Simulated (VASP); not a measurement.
# V5N6 in VASP: relaxation of the atoms with PBEsol

Aim: the relaxation of the atoms of V5N6 with PBEsol.

Program: VASP 6.6.1. These are calculated values, not measurements. Logs are shortened: lines on timing, memory, paths and dates and some standing lists are left out, and cuts for length are marked.

## 1. The cell of the first run

The cell holds a slab with vacuum, 11 atoms: a = 2.880 Å, b = 2.880 Å, c = 26.757 Å, α = 90.00°, β = 90.00°, γ = 120.00°.

## 2. Relaxation of the atoms, PBEsol

Input file INCAR:

```
SYSTEM = V5N6
PREC     = Accurate       ! precision mode
ENCUT    = 520            ! plane-wave cutoff, eV
EDIFF    = 1E-7           ! SCF threshold, eV
ISMEAR   = 0              ! smearing method
SIGMA    = 0.1            ! smearing width, eV
LREAL    = .FALSE.        ! projectors in reciprocal space
LASPH    = .TRUE.         ! aspherical terms in the spheres
NELM     = 120            ! most SCF steps
ALGO     = Normal         ! electronic algorithm
ISIF     = 2              ! what is computed and relaxed
LWAVE    = .FALSE.        ! write WAVECAR
LCHARG   = .FALSE.        ! write CHGCAR
LDIPOL   = .TRUE.       
IDIPOL   = 3            
DIPOL    = 0.5 0.5 0.500
GGA      = PS             ! functional
IBRION   = 2              ! ionic algorithm
NSW      = 80             ! ionic steps
EDIFFG   = -0.02          ! ionic threshold
GGA_COMPAT= .FALSE.      
NELMIN   = 4            
NELMDL   = -8           
KPAR     = 4
```

Input file KPOINTS:

```
Automatic mesh
0
G
  12 12 1
  0 0 0
```

Input file POSCAR:

```
V5N6
1.0
    2.8799338846      0.0000000000      0.0000000000
   -1.4399669423      2.4940959053      0.0000000000
    0.0000000000      0.0000000000     26.7572808505
N V
6 5
Direct
    0.3333333333      0.6666666667      0.2802975400
    0.0000000000      0.0000000000      0.3681785240
    0.6666666667      0.3333333333      0.4560595080
    0.3333333333      0.6666666667      0.5439404920
    0.0000000000      0.0000000000      0.6318214760
    0.6666666667      0.3333333333      0.7197024600
    0.6666666667      0.3333333333      0.3242380320
    0.3333333333      0.6666666667      0.4121190160
    0.0000000000      0.0000000000      0.5000000000
    0.6666666667      0.3333333333      0.5878809840
    0.3333333333      0.6666666667      0.6757619680
```

Potentials or basis: VASP PAW PBE potentials, release 64 (N, V_sv).

Command:

```console
$ cat potpaw_PBE.64/N/POTCAR potpaw_PBE.64/V_sv/POTCAR > POTCAR
$ mpirun -np 4 vasp_std > vasp.out
```

OUTCAR:

```text
SYSTEM = V5N6
   PREC = Accurate
   ENCUT = 520
   EDIFF = 1E-7
   ISMEAR = 0
   LREAL = .FALSE.
   LASPH = .TRUE.
   NELM = 120
   ISIF = 2
   GGA = PS
   IBRION = 2
   NSW = 80
   EDIFFG = -0.02
   NELMIN = 4
   NELMDL = -8

 ion  position               nearest neighbor table
   1  0.333  0.667  0.280-   7 2.04   7 2.04   7 2.04
   2  0.000  0.000  0.368-   8 2.04   7 2.04   8 2.04   7 2.04   8 2.04   7 2.04
   3  0.667  0.333  0.456-   9 2.04   8 2.04   8 2.04   9 2.04   9 2.04   8 2.04
   4  0.333  0.667  0.544-   9 2.04  10 2.04  10 2.04   9 2.04   9 2.04  10 2.04
   5  0.000  0.000  0.632-  10 2.04  11 2.04  10 2.04  11 2.04  10 2.04  11 2.04
   6  0.667  0.333  0.720-  11 2.04  11 2.04  11 2.04
   7  0.667  0.333  0.324-   1 2.04   2 2.04   1 2.04   2 2.04   2 2.04   1 2.04   8 2.88   8 2.88
                             8 2.88
   8  0.333  0.667  0.412-   2 2.04   3 2.04   3 2.04   2 2.04   2 2.04   3 2.04   9 2.88   7 2.88
                             7 2.88   9 2.88   9 2.88   7 2.88
   9  0.000  0.000  0.500-   3 2.04   4 2.04   3 2.04   4 2.04   3 2.04   4 2.04   8 2.88  10 2.88
                            10 2.88   8 2.88   8 2.88  10 2.88
  10  0.667  0.333  0.588-   5 2.04   4 2.04   4 2.04   5 2.04   5 2.04   4 2.04  11 2.88   9 2.88
                            11 2.88   9 2.88   9 2.88  11 2.88
  11  0.333  0.667  0.676-   6 2.04   5 2.04   6 2.04   5 2.04   5 2.04   6 2.04  10 2.88  10 2.88
                            10 2.88

  LATTYP: Found a hexagonal cell.
 ALAT       =     2.8799338846
 C/A-ratio  =     9.2909358071

  Lattice vectors:

 A1 = (   2.8799338846,   0.0000000000,   0.0000000000)
 A2 = (  -1.4399669423,   2.4940959053,   0.0000000000)
 A3 = (   0.0000000000,   0.0000000000,  26.7572808505)

Analysis of symmetry for initial positions (statically):
=====================================================================
 Subroutine PRICEL returns:
 Original cell was already a primitive cell.

 Routine SETGRP: Setting up the symmetry group for a
 hexagonal supercell.

 Subroutine GETGRP returns: Found 12 space group operations
 (whereof 12 operations were pure point group operations)
 out of a pool of 24 trial point group operations.

The static configuration has the point symmetry D_3d.

Analysis of symmetry for dynamics (positions and initial velocities):
=====================================================================
 Subroutine PRICEL returns:
 Original cell was already a primitive cell.

 Routine SETGRP: Setting up the symmetry group for a
 hexagonal supercell.

 Subroutine GETGRP returns: Found 12 space group operations
 (whereof 12 operations were pure point group operations)
 out of a pool of 24 trial point group operations.

The dynamic configuration has the point symmetry D_3d.

 Subroutine INISYM returns: Found 12 space group operations
 (whereof 12 operations are pure point group operations),
 and found     1 'primitive' translations

----------------------------------------------------------------------------------------

                                     Primitive cell

  volume of cell :     192.1930

  direct lattice vectors                    reciprocal lattice vectors
     2.879933885  0.000000000  0.000000000     0.347230193  0.200473446  0.000000000
    -1.439966942  2.494095905  0.000000000     0.000000000  0.400946891  0.000000000
     0.000000000  0.000000000 26.757280850     0.000000000  0.000000000  0.037373005

  length of vectors
     2.879933885  2.879933885 26.757280850     0.400946891  0.400946891  0.037373005

  position of ions in fractional coordinates (direct lattice)
     0.333333333  0.666666667  0.280297540
     0.000000000  0.000000000  0.368178524
     0.666666667  0.333333333  0.456059508
     0.333333333  0.666666667  0.543940492
     0.000000000  0.000000000  0.631821476
     0.666666667  0.333333333  0.719702460
     0.666666667  0.333333333  0.324238032
     0.333333333  0.666666667  0.412119016
     0.000000000  0.000000000  0.500000000
     0.666666667  0.333333333  0.587880984
     0.333333333  0.666666667  0.675761968

  ion indices of the primitive-cell ions
   primitive index   ion index
[... 66 lines left out ...]
   NGXF,Y,Z  is equivalent  to a cutoff of  27.71, 27.71, 24.85 a.u.
 SYSTEM =  V5N6
   PREC   = accura    normal or accurate (medium, high low for compatibility)
   ISTART =      0    job   : 0-new  1-cont  2-samecut
   ICHARG =      2    charge: 1-file 2-atom 10-const
   ISPIN  =      1    spin polarized calculation?
   LNONCOLLINEAR =      F non collinear calculations
   LSORBIT =      F    spin-orbit coupling
   LASPH  =      T    aspherical Exc in radial PAW
   ENCUT  =  520.0 eV  38.22 Ry    6.18 a.u.   5.35  5.35 49.75*2*pi/ulx,y,z
   NELM   =    120;   NELMIN=  4; NELMDL= -8     # of ELM steps
   EDIFF  = 0.1E-06   stopping-criterion for ELM
   LREAL  =      F    real-space projection
   EDIFFG = -.2E-01   stopping-criterion for IOM
   NSW    =     80    number of steps for IOM
   IBRION =      2    ionic relax: 0-MD 1-quasi-New 2-CG
   NFREE  =      1    steps in history (QN), initial steepest desc. (CG)
   ISIF   =      2    stress and relaxation
   ISYM   =      2    0-nonsym 1-usesym 2-fastsym
   POTIM  = 0.5000    time-step for ionic-motion
   TEBEG  =    0.0;   TEEND  =   0.0 temperature during run
   PSTRESS=    0.0 pullay stress
   NELECT =      95.0000    total number of electrons
   NUPDOWN=      -1.0000    fix difference up-down
   EMIN   =  10.00;   EMAX   =-10.00  energy-range for DOS
   EFERMI =   0.00;   METHOD = LEGACY
   ISMEAR =     0;   SIGMA  =   0.10  broadening in eV -4-tet -1-fermi 0-gaus
   EFERMI_NEDOS =   21; number of points for ismear=-14 and -15
   IALGO  =     38    algorithm
   IMIX   =      4    mixing-type and parameters
     AMIX     =   0.40;   BMIX     =  1.00
     AMIX_MAG =   1.60;   BMIX_MAG =  1.00
  volume/ion in A,a.u.               =      17.47       117.91
  Fermi-wavevector in a.u.,A,eV,Ry     =   1.294405  2.446071 22.796345  1.675484
  Thomas-Fermi vector in A             =   2.425990
   LORBIT       =      0    0 simple, 1 ext, 2 COOP (PROOUT), +10 PAW based schemes
   GGA     = PS    functional components
   LHFCALC =     F    Hartree Fock is set to
   AEXX    =    0.0000 exact exchange contribution
   IVDW    =     0    specifies the selected vdW correction
   LEPSILON=     F    determine dielectric tensor
   LRPA    =     F    only Hartree local field effects (RPA)
 conjugate gradient relaxation of ions
 non-spin polarized calculation
 Gauss-broadening in eV      SIGMA  =   0.10
  energy-cutoff  :      520.00
  volume of cell :      192.19
 maximum number of plane-waves:      5235
 NGX is ok and might be reduce to    24
   NGX = 11   NGY = 11   NGZ = 99

--------------------------------------- Ionic step        1  -------------------------------------------

 number of electron      95.0000015 magnetization

 Free energy of the ion-electron system (eV)
  ---------------------------------------------------
  ext. energy  EPLUGINS =         0.00000000
  ---------------------------------------------------
  free energy    TOTEN  =      -108.65885072 eV

  energy without entropy =     -108.62299495  energy(sigma->0) =     -108.64092283

------------------------ aborting loop because EDIFF is reached ----------------------------------------

  FORCE on cell =-STRESS in cart. coord.  units (eV):
  Direction    XX          YY          ZZ          XY          YZ          ZX
  --------------------------------------------------------------------------------------
  -------------------------------------------------------------------------------------
  Total       -4.5517540     -4.5517540     -7.1469931     -0.0000000      0.0000000      0.0000000
  in kB      -37.9447518    -37.9447518    -59.5794240     -0.0000000      0.0000000      0.0000000
  external PRESSURE =     -45.1563092 kB  Pullay stress =       0.0000000 kB
[... 116 lines left out ...]
  FREE ENERGIE OF THE ION-ELECTRON SYSTEM (eV)
  ---------------------------------------------------
  free  energy   TOTEN  =      -110.1569930422 eV

  energy  without entropy=     -110.1068838199  energy(sigma->0) =     -110.13193843

[... ionic steps 4 to 13 ...]

--------------------------------------- Ionic step       14  -------------------------------------------

 number of electron      95.0000014 magnetization

 dipolmoment           0.000000      0.000000      0.000000 electrons x Angstroem

------------------------ aborting loop because EDIFF is reached ----------------------------------------

  FORCE on cell =-STRESS in cart. coord.  units (eV):
  Direction    XX          YY          ZZ          XY          YZ          ZX
  --------------------------------------------------------------------------------------
  -------------------------------------------------------------------------------------
  Total        0.5354053      0.5354053     -0.2679930      0.0000000      0.0000000      0.0000000
  in kB        4.4632952      4.4632952     -2.2340676      0.0000000      0.0000000      0.0000000
  external PRESSURE =       2.2308409 kB  Pullay stress =       0.0000000 kB
[... 77 lines left out ...]
--------------------------------------- Ionic step       16  -------------------------------------------

 number of electron      95.0000014 magnetization

 dipolmoment           0.000000      0.000000     -0.000000 electrons x Angstroem

 Free energy of the ion-electron system (eV)
  ---------------------------------------------------
  ext. energy  EPLUGINS =         0.00000000
  ---------------------------------------------------
  free energy    TOTEN  =      -110.17040718 eV

  energy without entropy =     -110.12253122  energy(sigma->0) =     -110.14646920

 E-fermi :   2.3962     XC(G=0):  -7.1886

 val. band max:        2.3954350339   @ k =   0.0833   0.0833   0.0000
 cond. band min:       2.3984736658   @ k =   0.3333   0.2500   0.0000
 fundamental gap:      0.0030386319
 Fermi energy:         2.3961741364

 k-point     1 :       0.0000    0.0000    0.0000
  band No.  band energies     occupation
      1     -62.8240      2.00000
      2     -62.8230      2.00000
      3     -62.8099      2.00000
      4     -62.7077      2.00000
      5     -62.6971      2.00000
      6     -37.0390      2.00000
[... 1129 lines left out ...]
     56       3.7788      0.00000
     57       3.7788      0.00000

------------------------ aborting loop because EDIFF is reached ----------------------------------------

 vacuum level on the upper side and lower side of the slab       (xc-potential included)        -0.007        -0.007

  FORCE on cell =-STRESS in cart. coord.  units (eV):
  Direction    XX          YY          ZZ          XY          YZ          ZX
  --------------------------------------------------------------------------------------
  -------------------------------------------------------------------------------------
  Total        0.6126601      0.6126601     -0.1987043     -0.0000000      0.0000000      0.0000000
  in kB        5.1073135      5.1073135     -1.6564568     -0.0000000      0.0000000      0.0000000
  external PRESSURE =       2.8527234 kB  Pullay stress =       0.0000000 kB
[... 26 lines left out ...]
  FREE ENERGIE OF THE ION-ELECTRON SYSTEM (eV)
  ---------------------------------------------------
  free  energy   TOTEN  =      -110.1704071790 eV

  energy  without entropy=     -110.1225312250  energy(sigma->0) =     -110.14646920

 reached required accuracy - stopping structural energy minimisation

 vacuum level on the upper side and lower side of the slab         8.386         8.386
```

Wall time 26 min (4 MPI ranks of AMD EPYC 7R13 (Zen 3), shared host); peak memory 0.43 GiB.

What came out:

| Quantity | Value |
| --- | --- |
| Free energy | -110.1704 eV |
| Energy gained by relaxing | 137.4 meV/atom |
| Ionic steps | 16 |
| Largest force after relaxing | 0.010 eV/Å |
| Band gap on the k mesh | zero (an odd number of electrons rules out a gap without spin polarisation) |

Forces in eV/Å, atoms in the order of the input:
```
N    0.000  0.000  0.010
N    0.000  0.000 -0.005
N    0.000  0.000 -0.005
N    0.000  0.000  0.005
N    0.000  0.000  0.005
N    0.000  0.000 -0.010
V    0.000  0.000  0.002
V    0.000  0.000 -0.001
V    0.000  0.000  0.000
V    0.000  0.000  0.001
V    0.000  0.000 -0.002
```

The path:
| step | energy change (eV) | largest force (eV/Å) | pressure (GPa) |
| --- | --- | --- | --- |
| 1 | 0.0000 | 4.2681 | -4.52 |
| 2 | -1.4438 | 1.1151 | 0.57 |
| 3 | -1.4981 | 0.2785 | -0.62 |
| 4 | -1.4976 | 0.2898 | -0.49 |
| 5 | -1.5055 | 0.2075 | -0.37 |
| 6 | -1.5056 | 0.2084 | -0.36 |
| 7 | -1.5072 | 0.1239 | -0.52 |
| 8 | -1.5074 | 0.0828 | -0.48 |
| 9 | -1.5082 | 0.0683 | -0.40 |
| 10 | -1.5093 | 0.0932 | -0.15 |
| 11 | -1.5100 | 0.0661 | -0.05 |
| 12 | -1.5108 | 0.0553 | 0.17 |
| 13 | -1.5113 | 0.0407 | 0.20 |
| 14 | -1.5114 | 0.0473 | 0.22 |
| 15 | -1.5114 | 0.0339 | 0.21 |
| 16 | -1.5116 | 0.0096 | 0.29 |

Final structure:
```xyz
11
Lattice="2.8799 0.0000 0.0000 -1.4400 2.4941 0.0000 0.0000 0.0000 26.7573" Properties=species:S:1:pos:R:3 pbc="T T T"
N     0.0000    1.6627    7.6971
N     0.0000    0.0000    9.8801
N     1.4400    0.8314   12.2165
N     0.0000    1.6627   14.5408
N     2.8799    0.0000   16.8772
N     1.4400    0.8314   19.0602
V     1.4400    0.8314    8.5359
V     0.0000    1.6627   11.0428
V     2.8799    0.0000   13.3786
V     1.4400    0.8314   15.7145
V     0.0000    1.6627   18.2214
```

Caveat: the PAW data sets were made with another functional, which shifts forces and pressure a little; an odd number of electrons without spin polarisation forces a metal; a magnetic or distorted state may lie lower; the run has no spin polarisation. With open d or f shells a metallic result of PBEsol can be an artefact of self-interaction; +U or a hybrid may open a gap.
